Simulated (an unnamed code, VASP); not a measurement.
## Two plane-wave programs on ZrSe2

File INCAR:

```
SYSTEM = ZrSe2
PREC = Accurate
ENCUT = 400
EDIFF = 1E-6
ISMEAR = 0
SIGMA = 0.05
LREAL = .False.
LASPH = .True.
NELM = 120
ALGO = Normal
ISIF = 2
LWAVE = .False.
LCHARG = .False.
LDIPOL = .True.
IDIPOL = 3
DIPOL = 0.5 0.5 0.397
GGA = PE
IVDW = 12
NBANDS = 33
GGA_COMPAT = .False.
NELMDL = -8
```

Contents of KPOINTS:

```
regular mesh
0
Gamma
  9 9 1
  0 0 0
```

The input POSCAR:

```
ZrSe2
1.0
    3.7546299766      0.0000000000      0.0000000000
   -1.8773149883      3.2516049415      0.0000000000
    0.0000000000      0.0000000000     23.8752162752
Se Zr
4 2
Direct
    0.6666666667      0.3333333333      0.1884799680
    0.3333333333      0.6666666667      0.3219911413
    0.5000000000      1.3333333333      0.4710997382
    0.1666666667      1.6666666667      0.6046109115
    0.0000000000      0.0000000000      0.2552355547
   -0.1666666667      1.0000000000      0.5378553249
```

Input for the unnamed code:

```yaml
crystal:
  lattice:
    - [3.7546299766, 0.0, 0.0]
    - [-1.8773149883, 3.2516049415, 0.0]
    - [0.0, 0.0, 23.8752162752]
  atoms:
    - { symbol: Se, position: [0.6666666667, 0.3333333333, 0.188479968] }
    - { symbol: Zr, position: [0.0, 0.0, 0.2552355547] }
    - { symbol: Se, position: [0.3333333333, 0.6666666667, 0.3219911413] }
    - { symbol: Se, position: [0.5, 1.3333333333, 0.4710997382] }
    - { symbol: Zr, position: [-0.1666666667, 1.0, 0.5378553249] }
    - { symbol: Se, position: [0.1666666667, 1.6666666667, 0.6046109115] }
basis:
  ecutwfc: 420
kpoints:
  mp_grid: { grid: [9, 9, 1] }
hamiltonian:
  xc: pbe
  pseudopotentials: { kind: paw, paw: { folder: soft_1 } }
  dispersion: d3bj
scf:
  occupations: { method: gaussian, width: 0.05 }
output:
  forces: true
  eigenvalues: true
efield:
  axis: 3
  dipole_correction: true
  ramp_width: 0.04
```

Alike in both runs: task single point; functional PBE; dispersion D3(BJ); k mesh 9 × 9 × 1; occupations gaussian, width 0.05 eV; no spin polarisation.

|  | VASP | unnamed code |
| --- | --- | --- |
| version | VASP 6.6.1 | unnamed code |
| potentials or method | VASP PAW PBE potentials, release 64 (Se, Zr_sv) | scalar-relativistic, plane waves, PAW |
| plane-wave cutoff (eV) | 400 | 420 |
| valence electrons in the cell | 48 | 88 |

VASP gave:

| Quantity | Value |
| --- | --- |
| gap on the k mesh at the Fermi level (eV) | 0.33 |
| least direct gap on the mesh (eV) | 1.07 |
| rms of the force components (eV/Å) | 0.037 |

Q: Which values does the unnamed code return?

A: gap on the k mesh at the Fermi level (eV): 0.33; least direct gap on the mesh (eV): 1.08; rms of the force components (eV/Å): 0.031.

VASP's potentials hold 48 valence electrons a cell and the unnamed code's 88, so a difference there can come from the potentials and not from the codes.

Run times:

|  | unnamed code | VASP |
| --- | --- | --- |
| wall time | 88 s | not given |
| run on | 1 thread | 1 core |
| processor | Arm Neoverse V1 | virtual AMD Turin |
| launch command | `dft run input.yaml --threads 1 --pin off --max-ram 3072MiB --backend cpu --events-out ev --progress --plain --runs-dir out` | `mpirun -np 1 vasp_std > vasp.out` |

Each time is that of a single run on a shared host, so it is rough. A run may also have computed things that aren't shown. The unnamed code was a development build. These times show the scale of the cost.
